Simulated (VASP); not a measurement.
# H24C9F4 in VASP: single point with r2SCAN+D3(BJ)

Aim: the single point of H24C9F4 with r2SCAN+D3(BJ).

Program: VASP 6.6.1. These are calculated values, not measurements. Logs are shortened: lines on timing, memory, paths and dates and some standing lists are left out, and cuts for length are marked.

## Step 1: The cell of the first run

The cell holds a disordered packing, 37 atoms: a = 7.448 Å, b = 7.448 Å, c = 7.448 Å, α = 90.00°, β = 90.00°, γ = 90.00°.

## Step 2: Single point, r2SCAN+D3(BJ)

File POSCAR:

```
H24C9F4
1.0
    7.4476350000      0.0000000000      0.0000000000
    0.0000000000      7.4476350000      0.0000000000
    0.0000000000      0.0000000000      7.4476350000
C F H
9 4 24
Direct
    0.6500452828      0.8019189984      0.1155803151
    0.4916594328      0.6535228969      0.6784569867
    0.4406230971      0.4891888499      0.7782067730
    0.0964198702      0.6097103309      0.3389800923
    0.0629461567      0.5108870131      0.1619037453
    0.1544248610      0.0783873001      0.8948612546
    0.0921232042     -0.0211073717      0.7214773549
    0.7455655386      0.2431912950      0.4768627893
    0.6530395219      0.0851276949      0.5530883294
    0.7643903065      0.9134980433      0.2039036553
    0.5059592743      0.8865364643      0.0785484251
    0.7425712995      0.7454178407     -0.0287473809
    0.6140069969      0.6556309486      0.2236548918
    0.4663896660      0.7858602093      0.7447330596
    0.6262659220      0.6586654690      0.6382160243
    0.4146014137      0.6618342601      0.5563511101
    0.4694376134      0.3803355025      0.6795714344
    0.5507251631      0.4477528773      0.8704508210
    0.3065671183      0.4538084909      0.8325595978
    0.1203200748      0.7472573508      0.3580331206
   -0.0242090274      0.6187601836      0.4032018218
    0.1758410556      0.5217495218      0.4237049748
    0.0739966446      0.3571469332      0.1841792730
   -0.0204494447      0.5470192887      0.0562863245
    0.1799631695      0.5363850404      0.0826436849
    0.0834358827      0.2104292168      0.8775940282
    0.1251269698     -0.0200197781      1.0107906738
    0.3028209626      0.1014147444      0.8795275279
    0.1625482452     -0.1515111844      0.7113801898
   -0.0496533463     -0.0298484015      0.7271167290
    0.1109211179      0.0668131561      0.5921879899
    0.8817429963      0.2615326879      0.5050596599
    0.7398053207      0.2196536216      0.3329781870
    0.6771277056      0.3741187639      0.4891888499
    0.5103499299      0.1161711067      0.5014612021
    0.7229677609     -0.0308285785      0.4887323291
    0.6727370501      0.1300815628      0.6915215367
```

File INCAR.step1:

```
SYSTEM = H24C9F4
PREC = Accurate
ENCUT = 580
ISMEAR = -1
SIGMA = 0.02
LREAL = Auto
LASPH = .True.
NELM = 120
NBANDS = 68
GGA = PE
ALGO = Normal
EDIFF = 1E-5
LWAVE = .True.
LCHARG = .False.
GGA_COMPAT = .False.
```

File INCAR.step2:

```
SYSTEM = H24C9F4
PREC = Accurate
ENCUT = 580
EDIFF = 1E-6
ISMEAR = -1
SIGMA = 0.02
LREAL = Auto
LASPH = .True.
NELM = 120
ALGO = Normal
ISIF = 2
LWAVE = .False.
LCHARG = .True.
METAGGA = R2SCAN
LMIXTAU = .True.
IVDW = 12
VDW_S6 = 1.0
VDW_S8 = 0.78981345
VDW_A1 = 0.49484001
VDW_A2 = 5.73083694
LELF = .True.
LVHAR = .True.
NBANDS = 68
ISTART = 1
GGA_COMPAT = .False.
```

File KPOINTS:

```
Automatic mesh
0
Gamma
  1 1 1
  0 0 0
```

Potentials or basis: VASP PAW PBE potentials, release 64 (C, F, H).

On the command line:

```sh
$ cat potpaw_PBE.64/C/POTCAR potpaw_PBE.64/F/POTCAR potpaw_PBE.64/H/POTCAR > POTCAR
$ cp INCAR.step1 INCAR
$ mpirun -np 1 vasp_gam > vasp.out
$ cp INCAR.step2 INCAR
$ mpirun -np 1 vasp_gam > vasp.out
```

OUTCAR:

```text
SYSTEM = H24C9F4
   PREC = Accurate
   ENCUT = 580
   EDIFF = 1E-6
   ISMEAR = -1
   LREAL = Auto
   LASPH = .True.
   NELM = 120
   ISIF = 2
   METAGGA = R2SCAN
   IVDW = 12
   ISTART = 1
 IVDW          = 12

 ion  position               nearest neighbor table
   1  0.650  0.802  0.116-  11 1.27  12 1.34  10 1.36  13 1.38
   2  0.492  0.654  0.678-  15 1.05  16 1.08  14 1.12   3 1.48
   3  0.441  0.489  0.778-  19 1.11  18 1.11  17 1.11   2 1.48
   4  0.096  0.610  0.339-  21 1.02  20 1.05  22 1.08   5 1.53
   5  0.063  0.511  0.162-  24 1.04  25 1.07  23 1.16   4 1.53
   6  0.154  0.078  0.895-  26 1.12  28 1.12  27 1.15   7 1.56
   7  0.092  0.979  0.721-  30 1.06  29 1.11  31 1.17   6 1.56
   8  0.746  0.243  0.477-  32 1.04  33 1.09  34 1.10   9 1.48
   9  0.653  0.085  0.553-  37 1.09  36 1.12  35 1.15   8 1.48
  10  0.764  0.913  0.204-   1 1.36
  11  0.506  0.887  0.079-   1 1.27
  12  0.743  0.745  0.971-   1 1.34
  13  0.614  0.656  0.224-   1 1.38
  14  0.466  0.786  0.745-   2 1.12
  15  0.626  0.659  0.638-   2 1.05
[... 20 lines left out ...]
  36  0.723  0.969  0.489-   9 1.12
  37  0.673  0.130  0.692-   9 1.09

  LATTYP: Found a simple cubic cell.
 ALAT       =     7.4476350000

  Lattice vectors:

 A1 = (   7.4476350000,   0.0000000000,   0.0000000000)
 A2 = (   0.0000000000,   7.4476350000,   0.0000000000)
 A3 = (   0.0000000000,   0.0000000000,   7.4476350000)

Analysis of symmetry for initial positions (statically):
=====================================================================
 Subroutine PRICEL returns:
 Original cell was already a primitive cell.

 Routine SETGRP: Setting up the symmetry group for a
 simple cubic supercell.

 Subroutine GETGRP returns: Found  1 space group operations
 (whereof  1 operations were pure point group operations)
 out of a pool of 48 trial point group operations.

The static configuration has the point symmetry C_1 .

Analysis of symmetry for dynamics (positions and initial velocities):
=====================================================================
 Subroutine PRICEL returns:
 Original cell was already a primitive cell.

 Routine SETGRP: Setting up the symmetry group for a
 simple cubic supercell.

 Subroutine GETGRP returns: Found  1 space group operations
 (whereof  1 operations were pure point group operations)
 out of a pool of 48 trial point group operations.

The dynamic configuration has the point symmetry C_1 .

 Subroutine INISYM returns: Found  1 space group operations
 (whereof  1 operations are pure point group operations),
 and found     1 'primitive' translations

----------------------------------------------------------------------------------------

                                     Primitive cell

  volume of cell :     413.1000

  direct lattice vectors                    reciprocal lattice vectors
     7.447635000  0.000000000  0.000000000     0.134270812  0.000000000  0.000000000
     0.000000000  7.447635000  0.000000000     0.000000000  0.134270812  0.000000000
     0.000000000  0.000000000  7.447635000     0.000000000  0.000000000  0.134270812

  length of vectors
     7.447635000  7.447635000  7.447635000     0.134270812  0.134270812  0.134270812

  position of ions in fractional coordinates (direct lattice)
     0.650045283  0.801918998  0.115580315
     0.491659433  0.653522897  0.678456987
     0.440623097  0.489188850  0.778206773
     0.096419870  0.609710331  0.338980092
     0.062946157  0.510887013  0.161903745
     0.154424861  0.078387300  0.894861255
[... 29 lines left out ...]
     0.722967761  0.969171422  0.488732329
     0.672737050  0.130081563  0.691521537

  ion indices of the primitive-cell ions
   primitive index   ion index
                 1           1
                 2           2
                 3           3
                 4           4
                 5           5
                 6           6
[... 29 lines left out ...]
                36          36
                37          37

----------------------------------------------------------------------------------------

 KPOINTS: Automatic mesh

Automatic generation of k-mesh.
 Grid dimensions read from file:
 generate k-points for:    1    1    1

 Generating k-lattice:

  Cartesian coordinates                     Fractional coordinates (reciprocal lattice)
     0.134270812  0.000000000  0.000000000     1.000000000  0.000000000  0.000000000
     0.000000000  0.134270812  0.000000000     0.000000000  1.000000000  0.000000000
     0.000000000  0.000000000  0.134270812     0.000000000  0.000000000  1.000000000

  Length of vectors
     0.134270812  0.134270812  0.134270812

  Shift w.r.t. Gamma in fractional coordinates (k-lattice)
     0.000000000  0.000000000  0.000000000

 Subroutine IBZKPT returns following result:
 ===========================================

 Found      1 irreducible k-points:

 Following reciprocal coordinates:
            Coordinates               Weight
  0.000000  0.000000  0.000000      1.000000
   k-points           NKPTS =      1   k-points in BZ     NKDIM =      1   number of bands    NBANDS=     68
   number of dos      NEDOS =    301   number of ions     NIONS =     37
   total plane-waves  NPLWV = 216000
   dimension x,y,z NGX =    60 NGY =   60 NGZ =   60
   dimension x,y,z NGXF=   120 NGYF=  120 NGZF=  120
   ions per type =               9   4  24
   NGX,Y,Z   is equivalent  to a cutoff of  13.39, 13.39, 13.39 a.u.
   NGXF,Y,Z  is equivalent  to a cutoff of  26.79, 26.79, 26.79 a.u.
 SYSTEM =  H24C9F4
   PREC   = accura    normal or accurate (medium, high low for compatibility)
   ISTART =      1    job   : 0-new  1-cont  2-samecut
   ICHARG =      0    charge: 1-file 2-atom 10-const
   ISPIN  =      1    spin polarized calculation?
   LNONCOLLINEAR =      F non collinear calculations
   LSORBIT =      F    spin-orbit coupling
   LASPH  =      T    aspherical Exc in radial PAW
   ENCUT  =  580.0 eV  42.63 Ry    6.53 a.u.  14.62 14.62 14.62*2*pi/ulx,y,z
   NELM   =    120;   NELMIN=  2; NELMDL=  0     # of ELM steps
   EDIFF  = 0.1E-05   stopping-criterion for ELM
   LREAL  =      T    real-space projection
   EDIFFG = 0.1E-04   stopping-criterion for IOM
   NSW    =      0    number of steps for IOM
   IBRION =     -1    ionic relax: 0-MD 1-quasi-New 2-CG
   NFREE  =      0    steps in history (QN), initial steepest desc. (CG)
   ISIF   =      2    stress and relaxation
   ISYM   =      2    0-nonsym 1-usesym 2-fastsym
   POTIM  = 0.5000    time-step for ionic-motion
   TEBEG  =    0.0;   TEEND  =   0.0 temperature during run
   PSTRESS=    0.0 pullay stress
   NELECT =      88.0000    total number of electrons
   NUPDOWN=      -1.0000    fix difference up-down
   EMIN   =  10.00;   EMAX   =-10.00  energy-range for DOS
   EFERMI =   0.00;   METHOD = LEGACY
   ISMEAR =    -1;   SIGMA  =   0.02  broadening in eV -4-tet -1-fermi 0-gaus
   EFERMI_NEDOS =   21; number of points for ismear=-14 and -15
   IALGO  =     38    algorithm
   IMIX   =      4    mixing-type and parameters
     AMIX     =   0.40;   BMIX     =  1.00
     AMIX_MAG =   1.60;   BMIX_MAG =  1.00
  volume/ion in A,a.u.               =      11.16        75.34
  Fermi-wavevector in a.u.,A,eV,Ry     =   0.977726  1.847635 13.006474  0.955949
  Thomas-Fermi vector in A             =   2.108446
   LORBIT       =      0    0 simple, 1 ext, 2 COOP (PROOUT), +10 PAW based schemes
   METAGGA = R2SCAN    functional components
   LHFCALC =     F    Hartree Fock is set to
   AEXX    =    0.0000 exact exchange contribution
   IVDW    =    12    specifies the selected vdW correction
   LEPSILON=     F    determine dielectric tensor
   LRPA    =     F    only Hartree local field effects (RPA)
 non-spin polarized calculation
  energy-cutoff  :      580.00
  volume of cell :      413.10
 maximum number of plane-waves:      6567
 NGX is ok and might be reduce to    60

 number of electron      88.0000006 magnetization

 Free energy of the ion-electron system (eV)
  ---------------------------------------------------
  ext. energy  EPLUGINS =         0.00000000
  ---------------------------------------------------
  free energy    TOTEN  =      -197.75076708 eV

  energy without entropy =     -197.75076708  energy(sigma->0) =     -197.75076708

 E-fermi :  -3.8598     XC(G=0):  -6.6320

 val. band max:       -4.4292736316   @ k =   0.0000   0.0000   0.0000
 cond. band min:       2.1271749102   @ k =   0.0000   0.0000   0.0000
 fundamental gap:      6.5564485418
 Fermi energy:        -3.8597892735

 k-point     1 :       0.0000    0.0000    0.0000
  band No.  band energies     occupation
      1     -33.6793      2.00000
      2     -31.1174      2.00000
      3     -30.1414      2.00000
      4     -29.9634      2.00000
      5     -17.1548      2.00000
      6     -16.7902      2.00000
[... 48 lines left out ...]
     55       5.6647      0.00000
     56       5.8140      0.00000
 [bands above 56 left out]

------------------------ aborting loop because EDIFF is reached ----------------------------------------

 Edisp (eV)   -0.62234

 E8    (eV) :    -0.0970

  FORCE on cell =-STRESS in cart. coord.  units (eV):
  Direction    XX          YY          ZZ          XY          YZ          ZX
  --------------------------------------------------------------------------------------
  -------------------------------------------------------------------------------------
  Total       7.08669    -4.94015     1.22797     2.26370     0.05493    -1.67892
  in kB      27.48518   -19.15999     4.76260     8.77959     0.21305    -6.51157
  external pressure =        4.36 kB  Pullay stress =        0.00 kB

 VOLUME and BASIS-vectors are now :
 -----------------------------------------------------------------------------
  energy-cutoff  :      580.00
  volume of cell :      413.10
      direct lattice vectors                 reciprocal lattice vectors
     7.447635000  0.000000000  0.000000000     0.134270812  0.000000000  0.000000000
     0.000000000  7.447635000  0.000000000     0.000000000  0.134270812  0.000000000
     0.000000000  0.000000000  7.447635000     0.000000000  0.000000000  0.134270812

 POSITION                                       TOTAL-FORCE (eV/Angst)
 -----------------------------------------------------------------------------------
      4.84130      5.97240      0.86080         2.771539     -1.649200      1.480410
      3.66170      4.86720      5.05290        -2.158939      2.271418      0.369540
      3.28160      3.64330      5.79580         1.590923     -2.899149     -0.150038
      0.71810      4.54090      2.52460        -0.590613     -1.827674     -0.591574
      0.46880      3.80490      1.20580         3.301378     -1.754158      0.878427
      1.15010      0.58380      6.66460         0.322348     -0.657592     -1.469456
[... 29 lines left out ...]
      5.38440      7.21803      3.63990        -0.936145      0.188125      1.413653
      5.01030      0.96880      5.15020        -0.718685     -1.941540      0.704299
 -----------------------------------------------------------------------------------
    total drift:                                0.000663     -0.000216      0.002127

  FREE ENERGIE OF THE ION-ELECTRON SYSTEM (eV)
  ---------------------------------------------------
  free  energy   TOTEN  =      -198.3731079517 eV

  energy  without entropy=     -198.3731079517  energy(sigma->0) =     -198.37310795
```

Wall time 6 min (1 thread of Intel Xeon 8481C, shared host); peak memory 0.54 GiB.

Results:

* Free energy: -198.3731 eV
* Pressure: 0.4 GPa
* Largest force: 3.840 eV/Å
* Band gap on the k mesh: 6.56 eV
* Dispersion energy per atom: -0.017 eV

Forces on the atoms (eV/Å):
```
C    2.772 -1.649  1.480
C   -2.159  2.271  0.370
C    1.591 -2.899 -0.150
C   -0.591 -1.828 -0.592
C    3.301 -1.754  0.878
C    0.322 -0.658 -1.469
C    1.380  1.195 -0.978
C   -0.715  1.669 -3.262
C   -1.021  1.546 -0.389
F   -0.389 -0.348 -0.027
F   -1.676  0.678 -0.709
F   -0.801  0.080  0.027
F    0.184  1.203 -0.899
H    0.078 -0.772 -0.019
H    1.612 -0.319 -0.198
H   -0.310  0.105 -0.540
H   -0.673  0.144  0.177
H   -0.793  0.525  0.511
H    0.564  0.972 -0.192
H    1.619  1.564 -1.024
H   -3.015 -0.626  1.777
H    0.488  0.331  0.086
H   -0.716  1.898 -0.281
H   -2.592  0.608 -0.413
H    1.505 -0.219 -0.325
H    0.431 -0.808  1.369
H    0.140  1.824 -0.842
H   -0.957 -0.029  0.544
H   -0.569  0.393 -0.356
H   -1.097 -0.799  0.122
H    0.350 -1.221  1.613
H    1.679  0.078  0.748
H    0.376  0.445 -0.633
H    0.118 -0.413  0.457
H    1.217 -1.434  1.023
H   -0.936  0.188  1.414
H   -0.719 -1.942  0.704
```

Caveat: the k points lie up to 0.84 Å⁻¹ apart; the PAW data sets were made with another functional, which shifts forces and pressure a little.
